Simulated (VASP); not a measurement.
# Si3Sn (R3m) in VASP: single point with PBEsol

Aim: the single point of Si3Sn with PBEsol.

Everything below comes from runs of VASP 6.6.1. Logs are shortened: lines on timing, memory, paths and dates and some standing lists are left out, and cuts for length are marked.

**1. The cell of the first run**

It takes space group R3m (No. 160, trigonal). Conventional cell: a = 4.033 Å, b = 4.033 Å, c = 19.863 Å, α = 90.00°, β = 90.00°, γ = 120.00°. Sn (site symmetry 3m) has 4 Si at 2.53 to 2.59 Å within 3.3 Å. Si (site symmetry 3m) has 4 Si at 2.34 to 2.43 Å within 3.1 Å. Si (site symmetry 3m) has 3 Si at 2.43 Å and 1 Sn at 2.59 Å within 3.2 Å. Si (site symmetry 3m) has 1 Si at 2.34 Å and 3 Sn at 2.53 Å within 3.1 Å.

**2. Single point, PBEsol**

The input, INCAR:

```
SYSTEM = Si3Sn
PREC = Accurate
ENCUT = 500
EDIFF = 1E-6
ISMEAR = 0
SIGMA = 0.01
LREAL = .False.
LASPH = .True.
NELM = 120
ALGO = Normal
ISIF = 2
LWAVE = .False.
LCHARG = .False.
GGA = PS
ISYM = 0
NBANDS = 21
GGA_COMPAT = .False.
```

The input, KPOINTS:

```
regular mesh
0
Gamma
  6 6 4
  0 0 0
```

The input, POSCAR:

```
Si3Sn
1.0
   -0.0000003373     -2.8521023932     -2.8521030552
   -2.8521023932     -0.0000003373     -2.8521030552
    2.8718965502      2.8718965502     -5.7239999322
Sn Si
1 3
Direct
    0.5005830857      0.5005830857      0.4982506597
    0.0001547642      0.0001547642     -0.0004643326
    0.6312161550      0.6312161550      0.1063516188
    0.1180459951      0.1180459951      0.6458620542
```

Potentials or basis: VASP PAW PBE potentials, release 64 (Sn_d, Si).

Command:

```bash
$ cat potpaw_PBE.64/Sn_d/POTCAR potpaw_PBE.64/Si/POTCAR > POTCAR
$ mpirun -np 1 vasp_std > vasp.out
```

OUTCAR:

```text
SYSTEM = Si3Sn
   PREC = Accurate
   ENCUT = 500
   EDIFF = 1E-6
   ISMEAR = 0
   LREAL = .False.
   LASPH = .True.
   NELM = 120
   ISIF = 2
   GGA = PS
   ISYM = 0

 ion  position               nearest neighbor table
   1  0.501  0.501  0.498-   4 2.53   4 2.53   4 2.53   3 2.59
   2  0.000  0.000  1.000-   4 2.34   3 2.43   3 2.43   3 2.43
   3  0.631  0.631  0.106-   2 2.43   2 2.43   2 2.43   1 2.59
   4  0.118  0.118  0.646-   2 2.34   1 2.53   1 2.53   1 2.53

IMPORTANT INFORMATION: All symmetrisations will be switched off!
NOSYMM: (Re-)initialisation of all symmetry stuff for point group C_1.

----------------------------------------------------------------------------------------

                                     Primitive cell

  volume of cell :      93.2846

  direct lattice vectors                    reciprocal lattice vectors
    -0.000000337 -2.852102393 -2.852103055     0.087805963 -0.262812626 -0.087805912
    -2.852102393 -0.000000337 -2.852103055    -0.262812626  0.087805963 -0.087805912
     2.871896550  2.871896550 -5.723999932     0.087200742  0.087200742 -0.087200732

  length of vectors
     4.033482354  4.033482354  7.018529391     0.290672052  0.290672052  0.151036109

  position of ions in fractional coordinates (direct lattice)
     0.500583086  0.500583086  0.498250660
     0.000154764  0.000154764  0.999535667
     0.631216155  0.631216155  0.106351619
     0.118045995  0.118045995  0.645862054

  ion indices of the primitive-cell ions
   primitive index   ion index
                 1           1
                 2           2
                 3           3
                 4           4

----------------------------------------------------------------------------------------

 KPOINTS: regular mesh

Automatic generation of k-mesh.
 Grid dimensions read from file:
 generate k-points for:    6    6    4

 Generating k-lattice:

  Cartesian coordinates                     Fractional coordinates (reciprocal lattice)
     0.014634327 -0.043802104 -0.014634319     0.166666667 -0.000000000  0.000000000
    -0.043802104  0.014634327 -0.014634319    -0.000000000  0.166666667  0.000000000
     0.021800185  0.021800185 -0.021800183    -0.000000000 -0.000000000  0.250000000

  Length of vectors
     0.048445342  0.048445342  0.037759027

  Shift w.r.t. Gamma in fractional coordinates (k-lattice)
     0.000000000  0.000000000  0.000000000

 -----------------------------------------------------------------------------
|                                                                             |
|           W    W    AA    RRRRR   N    N  II  N    N   GGGG   !!!           |
|           W    W   A  A   R    R  NN   N  II  NN   N  G    G  !!!           |
|           W    W  A    A  R    R  N N  N  II  N N  N  G       !!!           |
|           W WW W  AAAAAA  RRRRR   N  N N  II  N  N N  G  GGG   !            |
|           WW  WW  A    A  R   R   N   NN  II  N   NN  G    G                |
|           W    W  A    A  R    R  N    N  II  N    N   GGGG   !!!           |
|                                                                             |
|     Your reciprocal lattice and k-lattice belong to different lattice       |
|     classes:                                                                |
|                                                                             |
|        The reciprocal lattice is rhombohedral (trigonal),                   |
|        whereas your k-lattice is base-centered monoclinic.                  |
|                                                                             |
|     Results are often still useful ...                                      |
|                                                                             |
 -----------------------------------------------------------------------------

 WARNING: IBZKPT: internal override: KBLOWUP is changed to .FALSE.
      ... skipping the blow-up phase ...

 Subroutine IBZKPT returns following result:
 ===========================================

 Found     76 irreducible k-points:

 Following reciprocal coordinates:
            Coordinates               Weight
  0.000000  0.000000  0.000000      1.000000
  0.166667  0.000000  0.000000      2.000000
  0.333333  0.000000  0.000000      2.000000
  0.500000  0.000000  0.000000      1.000000
  0.000000  0.166667  0.000000      2.000000
  0.166667  0.166667  0.000000      2.000000
[... 16 lines left out ...]
  0.333333 -0.000000  0.250000      2.000000
  0.500000  0.000000  0.250000      2.000000
 [... further k-points ...]
   k-points           NKPTS =     76   k-points in BZ     NKDIM =     76   number of bands    NBANDS=     21
   number of dos      NEDOS =    301   number of ions     NIONS =      4
   total plane-waves  NPLWV =  48600
   dimension x,y,z NGX =    30 NGY =   30 NGZ =   54
   dimension x,y,z NGXF=    60 NGYF=   60 NGZF=  108
   ions per type =               1   3
   NGX,Y,Z   is equivalent  to a cutoff of  12.36, 12.36, 12.79 a.u.
   NGXF,Y,Z  is equivalent  to a cutoff of  24.73, 24.73, 25.58 a.u.
 SYSTEM =  Si3Sn
   PREC   = accura    normal or accurate (medium, high low for compatibility)
   ISTART =      0    job   : 0-new  1-cont  2-samecut
   ICHARG =      2    charge: 1-file 2-atom 10-const
   ISPIN  =      1    spin polarized calculation?
   LNONCOLLINEAR =      F non collinear calculations
   LSORBIT =      F    spin-orbit coupling
   LASPH  =      T    aspherical Exc in radial PAW
   ENCUT  =  500.0 eV  36.75 Ry    6.06 a.u.   7.35  7.35 12.80*2*pi/ulx,y,z
   NELM   =    120;   NELMIN=  2; NELMDL= -5     # of ELM steps
   EDIFF  = 0.1E-05   stopping-criterion for ELM
   LREAL  =      F    real-space projection
   EDIFFG = 0.1E-04   stopping-criterion for IOM
   NSW    =      0    number of steps for IOM
   IBRION =     -1    ionic relax: 0-MD 1-quasi-New 2-CG
   NFREE  =      0    steps in history (QN), initial steepest desc. (CG)
   ISIF   =      2    stress and relaxation
   ISYM   =      0    0-nonsym 1-usesym 2-fastsym
   POTIM  = 0.5000    time-step for ionic-motion
   TEBEG  =    0.0;   TEEND  =   0.0 temperature during run
   PSTRESS=    0.0 pullay stress
   NELECT =      26.0000    total number of electrons
   NUPDOWN=      -1.0000    fix difference up-down
   EMIN   =  10.00;   EMAX   =-10.00  energy-range for DOS
   EFERMI =   0.00;   METHOD = LEGACY
   ISMEAR =     0;   SIGMA  =   0.01  broadening in eV -4-tet -1-fermi 0-gaus
   EFERMI_NEDOS =   21; number of points for ismear=-14 and -15
   IALGO  =     38    algorithm
   IMIX   =      4    mixing-type and parameters
     AMIX     =   0.40;   BMIX     =  1.00
     AMIX_MAG =   1.60;   BMIX_MAG =  1.00
  volume/ion in A,a.u.               =      23.32       157.38
  Fermi-wavevector in a.u.,A,eV,Ry     =   1.069373  2.020822 15.559062  1.143559
  Thomas-Fermi vector in A             =   2.205050
   LORBIT       =      0    0 simple, 1 ext, 2 COOP (PROOUT), +10 PAW based schemes
   GGA     = PS    functional components
   LHFCALC =     F    Hartree Fock is set to
   AEXX    =    0.0000 exact exchange contribution
   IVDW    =     0    specifies the selected vdW correction
   LEPSILON=     F    determine dielectric tensor
   LRPA    =     F    only Hartree local field effects (RPA)
 non-spin polarized calculation
 Gauss-broadening in eV      SIGMA  =   0.01
  energy-cutoff  :      500.00
  volume of cell :       93.28
 maximum number of plane-waves:      2413
 NGX is ok and might be reduce to    30

 number of electron      25.9999995 magnetization

 Free energy of the ion-electron system (eV)
  ---------------------------------------------------
  ext. energy  EPLUGINS =         0.00000000
  ---------------------------------------------------
  free energy    TOTEN  =       -20.92354540 eV

  energy without entropy =      -20.92354540  energy(sigma->0) =      -20.92354540

 E-fermi :   6.1980     XC(G=0):  -9.4609

 val. band max:        6.1554513594   @ k =   0.0000   0.0000   0.0000
 cond. band min:       6.2407595387   @ k =   0.5000   0.5000   0.0000
 fundamental gap:      0.0853081793
 Fermi energy:         6.1979553137

 k-point     1 :       0.0000    0.0000    0.0000
  band No.  band energies     occupation
      1     -15.1888      2.00000
      2     -15.1888      2.00000
      3     -15.1886      2.00000
      4     -15.1268      2.00000
      5     -15.1267      2.00000
      6      -5.8076      2.00000
[... 13 lines left out ...]
     20       9.2473      0.00000
     21      12.3731      0.00000

 k-point     2 :       0.1667    0.0000    0.0000
  band No.  band energies     occupation
      1     -15.1946      2.00000
      2     -15.1831      2.00000
      3     -15.1811      2.00000
      4     -15.1292      2.00000
      5     -15.1246      2.00000
      6      -5.5011      2.00000
[... 13 lines left out ...]
     20      10.2480      0.00000
     21      12.1932      0.00000

 k-point     3 :       0.3333    0.0000    0.0000
  band No.  band energies     occupation
      1     -15.2029      2.00000
      2     -15.1740      2.00000
      3     -15.1704      2.00000
      4     -15.1329      2.00000
      5     -15.1182      2.00000
      6      -4.6138      2.00000
[... 13 lines left out ...]
     20      11.8882      0.00000
     21      11.9689      0.00000
[... 457 lines left out ...]
 k-point    23 :       0.3333   -0.0000    0.2500
  band No.  band energies     occupation
      1     -15.2029      2.00000
      2     -15.1740      2.00000
      3     -15.1704      2.00000
      4     -15.1329      2.00000
      5     -15.1182      2.00000
      6      -4.6206      2.00000
[... 13 lines left out ...]
     20      12.3669      0.00000
     21      12.3684      0.00000

 k-point    24 :       0.5000    0.0000    0.2500
  band No.  band energies     occupation
      1     -15.2071      2.00000
      2     -15.1707      2.00000
      3     -15.1661      2.00000
      4     -15.1337      2.00000
      5     -15.1137      2.00000
      6      -3.6290      2.00000
[... 13 lines left out ...]
     20      13.1800      0.00000
     21      13.5193      0.00000

 [... further k-points ...]
[... 5 lines left out ...]
  --------------------------------------------------------------------------------------
  -------------------------------------------------------------------------------------
  Total       -0.0038880     -0.0038840      0.0010135     -0.0432083      0.0449049      0.0449060
  in kB       -0.0667768     -0.0667081      0.0174069     -0.7421088      0.7712488      0.7712677
  external PRESSURE =      -0.0386926 kB  Pullay stress =       0.0000000 kB

 VOLUME and BASIS-vectors are now :
 -----------------------------------------------------------------------------
  energy-cutoff  :      500.00
  volume of cell :       93.28
      direct lattice vectors                 reciprocal lattice vectors
    -0.000000337 -2.852102393 -2.852103055     0.087805963 -0.262812626 -0.087805912
    -2.852102393 -0.000000337 -2.852103055    -0.262812626  0.087805963 -0.087805912
     2.871896550  2.871896550 -5.723999932     0.087200742  0.087200742 -0.087200732

 POSITION                                       TOTAL-FORCE (eV/Angst)
 -----------------------------------------------------------------------------------
      0.00321      0.00321     -5.70742         0.009532      0.009532     -0.008056
      2.87012      2.87012     -5.72222         0.005309      0.005310     -0.002857
     -1.49486     -1.49486     -4.20934        -0.001377     -0.001377     -0.001009
      1.51817      1.51817     -4.37027        -0.013464     -0.013464      0.011922
 -----------------------------------------------------------------------------------
    total drift:                               -0.000367     -0.000368      0.000326

  FREE ENERGIE OF THE ION-ELECTRON SYSTEM (eV)
  ---------------------------------------------------
  free  energy   TOTEN  =       -20.9235453982 eV

  energy  without entropy=      -20.9235453982  energy(sigma->0) =      -20.92354540
```

It took 2.5 min on 1 thread of Intel Xeon 8481C, shared host; peak memory 0.29 GiB.

Results:

```
Free energy            : -20.9235 eV
Pressure               : 0.0 GPa
Largest force          : 0.022 eV/Å
Band gap on the k mesh : 0.09 eV (least direct gap 0.33 eV)
```

Forces on the atoms (eV/Å):
```
Sn   0.010  0.010 -0.008
Si   0.005  0.005 -0.003
Si  -0.001 -0.001 -0.001
Si  -0.013 -0.013  0.012
```

Stress tensor (GPa, compression positive):
```
-0.01 -0.07  0.08
-0.07 -0.01  0.08
 0.08  0.08  0.00
```

Caveat: the PAW data sets were made with another functional, which shifts forces and pressure a little; spin-orbit coupling is left out, which moves the levels of the heavy elements. A k mesh can miss the band edges.
